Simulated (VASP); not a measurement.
Set up this calculation in VASP 6.6.1, as the native input.

```yaml
Task: single point
Functional: r2SCAN
Potentials_or_basis: VASP PAW PBE potentials, release 64 (Ba_sv, F)
Cutoff: 660 eV
k_mesh: 8 × 8 × 8
Occupations: gaussian, width 0.01 eV
Spin: non-collinear spin, zero start, spin-orbit coupling
Starting_moments: "[[0.0, 0.0, 0.0], [0.0, 0.0, 0.0], [0.0, 0.0, 0.0]] μB"
Dipole_correction: no
Further_INCAR_settings: ALGO = Normal; EDIFF = 1e-06; NBANDS = 37
```

BaF2:

```xyz
3
Lattice="0.0000 3.1901 3.1901 3.1901 0.0000 3.1901 3.1901 3.1901 0.0000" Properties=species:S:1:pos:R:3 pbc="T T T"
Ba    0.0000    0.0000    0.0000
F     1.5950    1.5950    1.5950
F     4.7851    4.7851    4.7851
```

This cell differs from its parent crystal: strain +3.0%.

The input as run:

POSCAR

```
BaF2
1.0
    0.0000000000      3.1900786849      3.1900786849
    3.1900786849      0.0000000000      3.1900786849
    3.1900786849      3.1900786849      0.0000000000
Ba F
1 2
Direct
    0.0000000000      0.0000000000      0.0000000000
    0.2500000000      0.2500000000      0.2500000000
    0.7500000000      0.7500000000      0.7500000000
```

INCAR.step1

```
SYSTEM = BaF2
ALGO     = Normal         ! electronic algorithm
EDIFF    = 1E-5           ! SCF threshold, eV
ENCUT    = 660            ! plane-wave cutoff, eV
GGA      = PE             ! functional
GGA_COMPAT= .False.      
ISMEAR   = 0              ! smearing method
LASPH    = .True.         ! aspherical terms in the spheres
LCHARG   = .False.        ! write CHGCAR
LREAL    = .False.        ! projectors in reciprocal space
LSORBIT  = .True.         ! spin-orbit coupling
LWAVE    = .True.         ! write WAVECAR
MAGMOM   = 0 0 0 0 0 0 0 0 0 ! initial moments
NBANDS   = 37             ! bands
NELM     = 200            ! most SCF steps
PREC     = Accurate       ! precision mode
SIGMA    = 0.01           ! smearing width, eV
```

INCAR.step2

```
SYSTEM = BaF2
ALGO     = Normal         ! electronic algorithm
EDIFF    = 1E-6           ! SCF threshold, eV
ENCUT    = 660            ! plane-wave cutoff, eV
GGA_COMPAT= .False.      
ISIF     = 2              ! what is computed and relaxed
ISMEAR   = 0              ! smearing method
ISTART   = 1            
LASPH    = .True.         ! aspherical terms in the spheres
LCHARG   = .True.         ! write CHGCAR
LMIXTAU  = .True.       
LORBIT   = 11             ! projections on sites
LORBMOM  = .True.       
LREAL    = .False.        ! projectors in reciprocal space
LSORBIT  = .True.         ! spin-orbit coupling
LVHAR    = .True.       
LWAVE    = .False.        ! write WAVECAR
MAGMOM   = 0 0 0 0 0 0 0 0 0 ! initial moments
METAGGA  = R2SCAN         ! meta-GGA
NBANDS   = 37             ! bands
NELM     = 200            ! most SCF steps
PREC     = Accurate       ! precision mode
SIGMA    = 0.01           ! smearing width, eV
```

KPOINTS

```
k-points
0
Gamma
  8 8 8
  0 0 0
```

Potentials or basis: VASP PAW PBE potentials, release 64 (Ba_sv, F).

Launch:

```sh
$ cat potpaw_PBE.64/Ba_sv/POTCAR potpaw_PBE.64/F/POTCAR > POTCAR
$ cp INCAR.step1 INCAR
$ mpirun -np 1 vasp_ncl > vasp.out
$ cp INCAR.step2 INCAR
$ mpirun -np 1 vasp_ncl > vasp.out
```

Results of the run:

- Pressure: -3.8 GPa
- Net moment: 0.00 μB per cell
- Valence electrons inside the program's atomic spheres: Ba 7.83; F 6.11

Caveat: the cell differs from its parent crystal (strain +3.0%); the cell stands under tension; the PAW data sets were made with another functional, which shifts forces and pressure a little.

Wall time 51 min on 1 thread of Oxide Virtual Turin-like Processor, with other jobs on the host, peak memory 0.62 GiB.
